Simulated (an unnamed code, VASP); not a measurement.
## One calculation of BN, two programs

```
B N
1.0
     0.00000    1.80482    1.80482
     1.80482    0.00000    1.80482
     1.80482    1.80482    0.00000
B N
1 1
Cartesian
  0.0000 0.0000 0.0000
  0.9024 0.9024 0.9024
```

Alike in both runs: task single point; functional r2SCAN; dispersion D4; k mesh 8 × 8 × 8; no spin polarisation.

|  | VASP | unnamed code |
| --- | --- | --- |
| version | VASP 6.6.1 | unnamed code |
| potentials or method | VASP PAW PBE potentials, release 64 (B_h, N_h) | plane waves |
| plane-wave cutoff (eV) | 1460 | 500 |
| occupations | gaussian, width 0.01 eV | fixed |
| valence electrons in the cell | 8 | 8 |

VASP gave:

| Property | Result |
| --- | --- |
| gap on the k mesh at the Fermi level (eV) | 5.00 |
| pressure (GPa) | -2.7 |

Which values does the unnamed code return?

gap on the k mesh at the Fermi level (eV): 5.00; pressure (GPa): -2.2.

VASP's potentials were made for PBE, not for r2SCAN.

Run times:

|  | VASP | unnamed code |
| --- | --- | --- |
| wall time | not given | 1.2 s |
| run on | 1 core | 4 threads |
| processor | Intel Xeon Platinum 8259CL (Skylake/Cascade Lake) | not recorded |
| launch command | `mpirun -np 1 vasp_std > vasp.out` | `dft run input.yaml --threads 4 --pin off --max-ram 3686MiB --backend cpu --events-out ev --progress --plain --runs-dir out` |

Each run was timed once on a shared host, so it is rough. A time includes anything else that the run computed. The unnamed code was a development build.
